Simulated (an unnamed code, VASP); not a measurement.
# Be3CdSe4: VASP beside the unnamed code

```
Be Cd Se
1.0
    -2.72795    2.72795    5.36727
     2.72795   -2.72795    5.36727
     2.72795    2.72795   -5.36727
Be Cd Se
3 1 4
Direct
  0.50000 0.50000 0.00000
  0.75000 0.25000 0.50000
  0.25000 0.75000 0.50000
  0.00000 0.00000 0.00000
  0.41587 0.85799 0.00000
  0.85799 0.41587 0.00000
  0.14201 0.14201 0.55788
  0.58413 0.58413 0.44212
```

Alike in both runs: functional PBE; k mesh 6 × 6 × 6; occupations gaussian, width 0.02 eV; no spin polarisation.

The unnamed code relaxed the structure, and its values are those at the end. VASP's run is a single point on that final structure, the one shown.

|  | VASP | unnamed code |
| --- | --- | --- |
| version | VASP 6.6.1 | unnamed code |
| potentials or method | VASP PAW PBE potentials, release 64 (Be, Cd, Se) | scalar-relativistic, plane waves, PAW |
| plane-wave cutoff (eV) | 520 | 420 |
| valence electrons in the cell | 42 | 90 |

|  | VASP | unnamed code | unnamed code less VASP |
| --- | --- | --- | --- |
| gap on the k mesh at the Fermi level (eV) | 2.61 | 2.61 | -0.005 |
| least direct gap on the mesh (eV) | 2.61 | 2.61 | -0.005 |
| pressure (GPa) | 0.2 | 0.0 | -0.23 |
| rms of the force components (eV/Å) | 0.010 | 0.001 | -0.0095 |

VASP's potentials hold 42 valence electrons a cell and the unnamed code's 90, so a difference there can come from the potentials and not from the codes.

Time and hardware:

- unnamed code: 51 s of wall time on 1 thread of an Intel Xeon 6975P-C (Granite Rapids), started by `dft run input.yaml --threads 1 --pin off --max-ram 2560MiB --backend cpu --events-out ev --progress --plain --runs-dir out`.

Each time is that of a single run on a shared host, so it is rough. The unnamed code's time covers its whole relaxation, of 4 steps. The unnamed code was a development build.
